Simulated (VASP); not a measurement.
# CdSe (Fm-3m) in VASP: elastic constants with RPBE

Aim: the elastic constants of CdSe with RPBE.

Program: VASP 6.6.1. These are calculated values, not measurements. Logs are shortened: lines on timing, memory, paths and dates and some standing lists are left out, and cuts for length are marked.

## (1) The cell of the first run

The structure is cubic, space group Fm-3m (No. 225). The conventional cell has a = 5.748 Å, b = 5.748 Å, c = 5.748 Å, α = 90.00°, β = 90.00°, γ = 90.00°. Cd (site symmetry m-3m) has 6 Se at 2.87 Å within 3.8 Å. Se (site symmetry m-3m) has 6 Cd at 2.87 Å within 3.8 Å.

## (2) Elastic constants, RPBE, collinear spin, zero start

File INCAR:

```
PREC = Accurate ; ENCUT = 600
EDIFF = 1E-8 ; ISMEAR = -1
SIGMA = 0.05 ; LREAL = False
LASPH = True ; NELM = 150
ALGO = Normal ; ISIF = 3
LWAVE = False ; LCHARG = True
ISPIN = 2 ; MAGMOM = 0 0
LORBIT = 11 ; NUPDOWN = 0.0
GGA = RP ; NBANDS = 20
IBRION = 6 ; NFREE = 2
POTIM = 0.015 ; NSW = 1
```

File KPOINTS:

```
Automatic mesh
0
Gamma
  6 6 6
```

File POSCAR:

```
CdSe
1.0
    4.0643903813      0.0000000000      0.0000000000
    2.0321951907      3.5198653211      0.0000000000
    2.0321951907      1.1732884404      3.3185608499
Cd Se
1 1
Direct
    0.0000000000      0.0000000000      0.0000000000
    0.5000000000      0.5000000000      0.5000000000
```

Potentials or basis: VASP PAW PBE potentials, release 64 (Cd, Se).

Started as:

```sh
$ cat potpaw_PBE.64/Cd/POTCAR potpaw_PBE.64/Se/POTCAR > POTCAR
$ mpirun -np 1 vasp_std > vasp.out
```

OUTCAR:

```text
PREC = Accurate
   ENCUT = 600
   EDIFF = 1E-8
   ISMEAR = -1
   LREAL = False
   LASPH = True
   NELM = 150
   ISIF = 3
   ISPIN = 2
   LORBIT = 11
   NUPDOWN = 0.0
   GGA = RP
   IBRION = 6
   NFREE = 2
   POTIM = 0.015
   NSW = 1

 ion  position               nearest neighbor table
   1  0.000  0.000  0.000-   2 2.87   2 2.87   2 2.87   2 2.87   2 2.87   2 2.87
   2  0.500  0.500  0.500-   1 2.87   1 2.87   1 2.87   1 2.87   1 2.87   1 2.87

  LATTYP: Found a face centered cubic cell.
 ALAT       =     5.7479160000

  Lattice vectors:

 A1 = (   4.0643903813,   0.0000000000,   0.0000000000)
 A2 = (   2.0321951907,   3.5198653211,   0.0000000000)
 A3 = (   2.0321951907,   1.1732884404,   3.3185608499)

Analysis of symmetry for initial positions (statically):
=====================================================================
 Subroutine PRICEL returns:
 Original cell was already a primitive cell.

 Routine SETGRP: Setting up the symmetry group for a
 face centered cubic supercell.

 Subroutine GETGRP returns: Found 48 space group operations
 (whereof 48 operations were pure point group operations)
 out of a pool of 48 trial point group operations.

The static configuration has the point symmetry O_h .

Analysis of symmetry for dynamics (positions and initial velocities):
=====================================================================
 Subroutine PRICEL returns:
 Original cell was already a primitive cell.

 Routine SETGRP: Setting up the symmetry group for a
 face centered cubic supercell.

 Subroutine GETGRP returns: Found 48 space group operations
 (whereof 48 operations were pure point group operations)
 out of a pool of 48 trial point group operations.

The dynamic configuration has the point symmetry O_h .

Analysis of structural, dynamic, and magnetic symmetry:
=====================================================================
 Subroutine PRICEL returns:
 Original cell was already a primitive cell.

 Routine SETGRP: Setting up the symmetry group for a
 face centered cubic supercell.

 Subroutine GETGRP returns: Found 48 space group operations
 (whereof 48 operations were pure point group operations)
 out of a pool of 48 trial point group operations.

The overall configuration has the point symmetry O_h .

 Subroutine INISYM returns: Found 48 space group operations
 (whereof 48 operations are pure point group operations),
 and found     1 'primitive' translations

----------------------------------------------------------------------------------------

                                     Primitive cell

  volume of cell :      47.4757

  direct lattice vectors                    reciprocal lattice vectors
     4.064390381  0.000000000  0.000000000     0.246039358 -0.142050890 -0.100445147
     2.032195191  3.519865321  0.000000000     0.000000000  0.284101779 -0.100445147
     2.032195191  1.173288440  3.318560850     0.000000000  0.000000000  0.301335442

  length of vectors
     4.064390381  4.064390381  4.064390381     0.301335442  0.301335442  0.301335442

  position of ions in fractional coordinates (direct lattice)
     0.000000000  0.000000000  0.000000000
     0.500000000  0.500000000  0.500000000

  ion indices of the primitive-cell ions
   primitive index   ion index
                 1           1
                 2           2
[... 119 lines left out ...]
  --------------------------------------------------------------------------------------
  -------------------------------------------------------------------------------------
  Total        0.6577052      0.6577052      0.6577052      0.0000000      0.0000000      0.0000000
  in kB       22.1957893     22.1957893     22.1957893      0.0000000      0.0000000      0.0000000
  external PRESSURE =      22.1957893 kB  Pullay stress =       0.0000000 kB
[... 93 lines left out ...]
  FREE ENERGIE OF THE ION-ELECTRON SYSTEM (eV)
  ---------------------------------------------------
  free  energy   TOTEN  =        -4.4678446300 eV

  energy  without entropy=       -4.4632991875  energy(sigma->0) =       -4.46557191

[... ionic steps 4 to 14 ...]

--------------------------------------- Ionic step       15  -------------------------------------------

 number of electron      17.9999998 magnetization      -0.0000000

 number of electron      17.9999998 magnetization       0.0000000
[... 73 lines left out ...]
 number of electron      17.9999995 magnetization       0.0000000

 number of electron      17.9999995 magnetization      -0.0000000

 Free energy of the ion-electron system (eV)
  ---------------------------------------------------
  ext. energy  EPLUGINS =         0.00000000
  ---------------------------------------------------
  free energy    TOTEN  =        -4.48085661 eV

  energy without entropy =       -4.47606436  energy(sigma->0) =       -4.47846048

 E-fermi :   2.4217     XC(G=0):  -9.8528

 val. band max:        2.3293392796   @ k =  -0.1667   0.1667  -0.0000
 cond. band min:       2.5873644465   @ k =   0.0000   0.0000   0.0000
 fundamental gap:      0.2580251668
 Fermi energy:         2.4217098048

 spin component 1

 k-point     1 :       0.0000    0.0000    0.0000
  band No.  band energies     occupation
      1     -10.4724      1.00000
      2      -5.5516      1.00000
      3      -5.5515      1.00000
      4      -5.5371      1.00000
      5      -5.5371      1.00000
      6      -5.5370      1.00000
[... 541 lines left out ...]
     19      20.7705      0.00000
     20      21.8571      0.00000

 [... further k-points ...]

 spin component 2

 k-point     1 :       0.0000    0.0000    0.0000
  band No.  band energies     occupation
      1     -10.4724      1.00000
      2      -5.5516      1.00000
      3      -5.5515      1.00000
      4      -5.5371      1.00000
      5      -5.5371      1.00000
      6      -5.5370      1.00000
[... 541 lines left out ...]
     19      20.7705      0.00000
     20      21.8571      0.00000

 [... further k-points ...]
[... 5 lines left out ...]
  --------------------------------------------------------------------------------------
  -------------------------------------------------------------------------------------
  Total        0.6595258      0.6582213      0.6591888      0.0000000     -0.0013682      0.0000000
  in kB       22.2572293     22.2132078     22.2458562      0.0000000     -0.0461719      0.0000000
  external PRESSURE =      22.2387644 kB  Pullay stress =       0.0000000 kB
[... 17 lines left out ...]
  FREE ENERGIE OF THE ION-ELECTRON SYSTEM (eV)
  ---------------------------------------------------
  free  energy   TOTEN  =        -4.4808566061 eV

  energy  without entropy=       -4.4760643570  energy(sigma->0) =       -4.47846048

 INTERNAL STRAIN TENSORS FROM STRAINED CELLS
 ============================================

 INTERNAL STRAIN TENSOR FOR ION    1 for displacements in x,y,z  (eV/Angst):
          X           Y           Z          XY          YZ          ZX
  --------------------------------------------------------------------------------
  x    -0.00000     0.00000    -0.00000     0.00000     0.00000    -0.00000
  y     0.00000     0.00000    -0.00000    -0.00000     0.00000    -0.00000
  z     0.00000     0.00000     0.00000     0.00000     0.00000     0.00000

 INTERNAL STRAIN TENSORS FROM DISPLACED ATOMS
 ============================================

 INTERNAL STRAIN TENSOR FOR ION    1 for displacements in x,y,z  (eV/Angst):
          X           Y           Z          XY          YZ          ZX
  --------------------------------------------------------------------------------
  x     0.00000     0.00000     0.00000     0.00000     0.00000     0.00000
  y     0.00000     0.00000     0.00000     0.00000     0.00000     0.00000
  z     0.00000     0.00000     0.00000     0.00000     0.00000     0.00000

 INTERNAL STRAIN TENSOR FOR ION    2 for displacements in x,y,z  (eV/Angst):
          X           Y           Z          XY          YZ          ZX
  --------------------------------------------------------------------------------
  x     0.00000     0.00000     0.00000     0.00000     0.00000     0.00000
  y     0.00000     0.00000     0.00000     0.00000     0.00000     0.00000
  z     0.00000     0.00000     0.00000     0.00000     0.00000     0.00000

 Eigenvectors and eigenvalues of the dynamical matrix
 ----------------------------------------------------

   1 f  =    2.591466 THz    16.282660 2PiTHz   86.441994 cm-1    10.717437 meV
             X         Y         Z           dx          dy          dz
      0.000000  0.000000  0.000000    -0.356365   -0.341925   -0.406643
      4.064390  2.346577  1.659280     0.428141    0.410793    0.488546
[... 21 lines left out ...]
   6 f/i=    0.008783 THz     0.055186 2PiTHz    0.292976 cm-1     0.036324 meV
             X         Y         Z           dx          dy          dz
      0.000000  0.000000  0.000000    -0.543892   -0.475630   -0.262090
      4.064390  2.346577  1.659280    -0.452710   -0.395892   -0.218151

--------------------------------------------------------------------------------------------------------

 ELASTIC MODULI CONTR FROM IONIC RELAXATION (kBar)
 Direction    XX          YY          ZZ          XY          YZ          ZX
 --------------------------------------------------------------------------------
 XX           0.0000      0.0000      0.0000      0.0000      0.0000      0.0000
 YY           0.0000      0.0000      0.0000      0.0000      0.0000      0.0000
 ZZ           0.0000      0.0000      0.0000      0.0000      0.0000      0.0000
 XY           0.0000      0.0000      0.0000      0.0000      0.0000      0.0000
 YZ           0.0000      0.0000      0.0000      0.0000      0.0000      0.0000
 ZX           0.0000      0.0000      0.0000      0.0000      0.0000      0.0000
 --------------------------------------------------------------------------------

 TOTAL ELASTIC MODULI (kBar)
 Direction    XX          YY          ZZ          XY          YZ          ZX
 --------------------------------------------------------------------------------
 XX         944.2496    418.8171    451.7752      0.0000    -46.6097      0.0000
 YY         418.8171    944.2496    451.7752      0.0000     46.6097      0.0000
 ZZ         451.7752    451.7752    911.2916      0.0000      0.0000      0.0000
 XY           0.0000      0.0000      0.0000    262.7163      0.0000    -46.6097
 YZ         -46.6097     46.6097      0.0000      0.0000    295.6743      0.0000
 ZX           0.0000      0.0000      0.0000    -46.6097      0.0000    295.6743
 --------------------------------------------------------------------------------

 total charge

# of ion       s       p       d       tot
------------------------------------------
    1        0.395   0.225   9.576  10.197
    2        1.459   2.360   0.018   3.836
--------------------------------------------------
tot          1.854   2.585   9.594  14.033

 magnetization (x)

# of ion       s       p       d       tot
------------------------------------------
    1        0.000   0.000   0.000   0.000
    2        0.000  -0.000   0.000  -0.000
--------------------------------------------------
tot          0.000  -0.000   0.000   0.000
```

It took 15 min on 1 thread of Intel Xeon Platinum 8259CL at 2.50GHz (Skylake/Cascade Lake), shared host; peak memory 0.48 GiB.

What came out:

```yaml
Net_moment: 0.00 μB per cell
Valence_electrons_inside_the_program's_atomic_spheres: Cd 10.20; Se 3.84
Voigt_bulk_modulus: 63 GPa
Highest_phonon_frequency_at_Γ_LO-TO_splitting_left_out: 86 cm⁻¹
```

Phonon frequencies in cm⁻¹ (negative: imaginary):
| q point | frequencies |
| --- | --- |
| (0.000, 0.000, 0.000) | 0 0 0 86 86 86 |

Elastic tensor in Voigt notation (GPa, in the Cartesian axes of the cell as first typed):
```
97 44 47 -5  0  0
44 97 47  5  0  0
47 47 93  0  0  0
-5  5  0 30  0  0
 0  0  0  0 30 -5
 0  0  0  0 -5 26
```

Clamped-ion elastic tensor (GPa):
```
97 44 47 -5  0  0
44 97 47  5  0  0
47 47 93  0  0  0
-5  5  0 30  0  0
 0  0  0  0 30 -5
 0  0  0  0 -5 26
```

Note on the elastic constants: the cell is under a pressure of 2.2 GPa, the mean of the first three numbers on the first "in kB" line of OUTCAR. By convention, VASP's IBRION = 6 tables give the curvature of the energy in logarithmic strain, while the moduli and stability follow from the slopes of stress against strain. In a stressed cell the two differ by the pressure in the nine constants of the upper-left block (C11, C12, …, C33). So 2.2 GPa was added to those nine, and the others, such as C44, are unchanged. That makes C11 97 GPa in place of 94, and the Voigt bulk modulus 63 GPa in place of 60. The table in the OUTCAR excerpt is as VASP printed it.

Caveat: the cell is under stress, which shifts elastic constants; the PAW data sets were made with another functional, which shifts forces and pressure a little; the total moment is fixed, so each spin has its own Fermi level.
